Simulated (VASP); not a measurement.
Crystal: La.

```
La
1.0
     3.75000    0.00000    0.00000
    -1.87500    3.24760    0.00000
     0.00000    0.00000    6.07000
La
2
Direct
  0.33333 0.66667 0.25000
  0.66667 0.33333 0.75000
```

```yaml
Program: VASP 6.6.1
Task: relaxation of cell and atoms
Functional: LDA
Potentials_or_basis: VASP PAW LDA potentials, release 64 (La)
Cutoff: 600 eV
k_mesh: 14 × 14 × 8
Occupations: fermi-dirac, width 0.1 eV
Spin: no spin polarisation
```

At the start: pressure -2.9 GPa; volume 36.96 Å³/atom.

Q: How do energy, volume and symmetry change on relaxing?

A: Over 12 steps the energy falls by 42.4 meV/atom and the volume is 32.66 Å³/atom (-11.6 %); space group P6_3/mmc (No. 194, to 0.1 Å) before and after.

The path:
| step | energy change (eV) | largest force (eV/Å) | pressure (GPa) | volume (Å³) |
| --- | --- | --- | --- | --- |
| 1 | 0.0000 | 0.0000 | -2.95 | 73.92 |
| 2 | -0.0802 | 0.0000 | -0.58 | 66.88 |
| 3 | -0.0828 | 0.0000 | -0.03 | 65.53 |
| 4 | -0.0828 | 0.0000 | 0.07 | 65.37 |
| 5 | -0.0838 | 0.0000 | 0.03 | 65.32 |
| 6 | -0.0847 | 0.0000 | 0.03 | 65.21 |
| 7 | -0.0847 | 0.0000 | 0.03 | 65.20 |
| 8 | -0.0847 | 0.0000 | 0.00 | 65.20 |
| 9 | -0.0847 | 0.0000 | 0.05 | 65.21 |
| 10 | -0.0848 | 0.0000 | 0.02 | 65.25 |
| 11 | -0.0848 | 0.0000 | 0.00 | 65.32 |
| 12 | -0.0848 | 0.0000 | 0.00 | 65.33 |

Final structure:
```cif
data_structure
_symmetry_space_group_name_H-M 'P 1'
_symmetry_Int_Tables_number 1
_cell_length_a 3.5717
_cell_length_b 3.5717
_cell_length_c 5.9132
_cell_angle_alpha 90.000
_cell_angle_beta 90.000
_cell_angle_gamma 120.000
_cell_volume 65.33
loop_
_atom_site_label
_atom_site_type_symbol
_atom_site_fract_x
_atom_site_fract_y
_atom_site_fract_z
_atom_site_occupancy
La1 La 0.33333 0.66667 0.25000 1
La2 La 0.66667 0.33333 0.75000 1
```

Time and hardware: the LDA cell relaxation behind this (2 atoms in its input) took 15 min of wall time on one MPI rank of Intel Xeon Platinum 8488C (Sapphire Rapids). The command was `mpirun -np 1 vasp_std > vasp.out`. The host was shared with other jobs, which can slow a run.
